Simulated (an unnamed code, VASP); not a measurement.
One calculation of Gd, two programs

The input INCAR:

```
SYSTEM = Gd
ALGO = Normal
EDIFF = 1E-6
EDIFFG = -0.01
ENCUT = 600
GGA = CA
IBRION = 2
ISIF = 3
ISMEAR = -1
ISPIN = 2
LASPH = .TRUE.
LCHARG = .FALSE.
LMAXMIX = 6
LORBIT = 11
LREAL = .FALSE.
LWAVE = .FALSE.
MAGMOM = 7 -7
NELM = 150
NSW = 80
PREC = Accurate
SIGMA = 0.05
```

KPOINTS

```
k-points
0
G
  10 10 6
  0 0 0
```

File POSCAR:

```
Gd
1.0
    3.6360007066      0.0000000000      0.0000000000
   -1.8180003533      3.1488689801      0.0000000000
    0.0000000000      0.0000000000      5.7826000000
Gd
2
Direct
    0.3333333333      0.6666666667      0.2500000000
    0.6666666667      0.3333333333      0.7500000000
```

Input for the unnamed code:

```yaml
crystal:
  lattice:
    - [3.6360007066, 0.0, 0.0]
    - [-1.8180003533, 3.1488689801, 0.0]
    - [0.0, 0.0, 5.7826]
  atoms:
    - { symbol: Gd, position: [0.3333333333, 0.6666666667, 0.25], spin: 7.0 }
    - { symbol: Gd, position: [0.6666666667, 0.3333333333, 0.75], spin: -7.0 }
hamiltonian:
  xc: lda
  pseudopotentials:
    kind: paw
    paw:
      Gd: "pseudopotentials/Gd.paw"
basis:
  ecutwfc: 420
  fft_grid_basis: typed
kpoints:
  mp_grid: { grid: [10, 10, 6], shift: [0, 0, 0] }
magnetization:
  spin_polarized: true
scf:
  occupations: { method: fermi_dirac, width: 0.05 }
relax:
  max_steps: 60
  f_tol: 0.01
  cell: {}
```

Alike in both runs: task relaxation of cell and atoms; functional LDA; k mesh 10 × 10 × 6; occupations fermi-dirac, width 0.05 eV; collinear spin.

|  | VASP | unnamed code |
| --- | --- | --- |
| version | VASP 6.6.1 | unnamed code |
| potentials or method | VASP PAW PBE potentials, release 64 (Gd) | plane waves (420 eV) with PAW, scalar-relativistic |
| plane-wave cutoff (eV) | 600 | 420 |
| valence electrons in the cell | 36 | 36 |

VASP gave:

- net moment per atom (μB): 0.00
- size of the moment on the site where the two differ most (μB): 6.88
- relaxed volume (Å³/atom): 29.00
- relaxed length of the cell vector where the two differ most in proportion (Å): 3.488

Q: Which values does the unnamed code return?

A: net moment per atom (μB): 0.00; size of the moment on the site where the two differ most (μB): 7.15; relaxed volume (Å³/atom): 28.94; relaxed length of the cell vector where the two differ most in proportion (Å): 3.481.

VASP's potentials were made for PBE, not for LDA, and the unnamed code warns of the same on its side. LDA's correlation is that of Perdew and Zunger in VASP and of Perdew and Wang (1992) in the unnamed code. Site moments also hang on the region over which each program counts them.

Spin-orbit coupling is off throughout.
